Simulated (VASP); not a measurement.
A run of VASP 6.6.1 is set up as follows.

File INCAR:

```
PREC = Accurate
ENCUT = 500
EDIFF = 1E-6
ISMEAR = 0
SIGMA = 0.1
LREAL = False
LASPH = True
NELM = 120
ALGO = Normal
ISIF = 2
LWAVE = False
LCHARG = False
GGA = PE
IVDW = 12
NBANDS = 14
GGA_COMPAT = False
```

Contents of KPOINTS:

```
regular mesh
0
Gamma
  8 8 8
```

File POSCAR:

```
Rh
1.0
    0.0000000000      1.8978500000      1.8978500000
    1.8978500000      0.0000000000      1.8978500000
    1.8978500000      1.8978500000      0.0000000000
Rh
1
Direct
    0.0000000000      0.0000000000      0.0000000000
```

Potentials or basis: VASP PAW PBE potentials, release 64 (Rh_pv).

Run with:

```bash
$ cat potpaw_PBE.64/Rh_pv/POTCAR > POTCAR
$ mpirun -np 1 vasp_std > vasp.out
```

Question: Estimate the pressure.

Answer: 0.4 GPa.

Question: Estimate the band gap on the k mesh.

Answer: Zero (an odd number of electrons rules out a gap without spin polarisation).

Question: Estimate the dispersion energy per atom.

Answer: -0.651 eV.

The PBE+D3(BJ) single point behind this took 9.8 s of wall time on one MPI rank of Intel Xeon 8481C. The host was shared, so the time is rough.
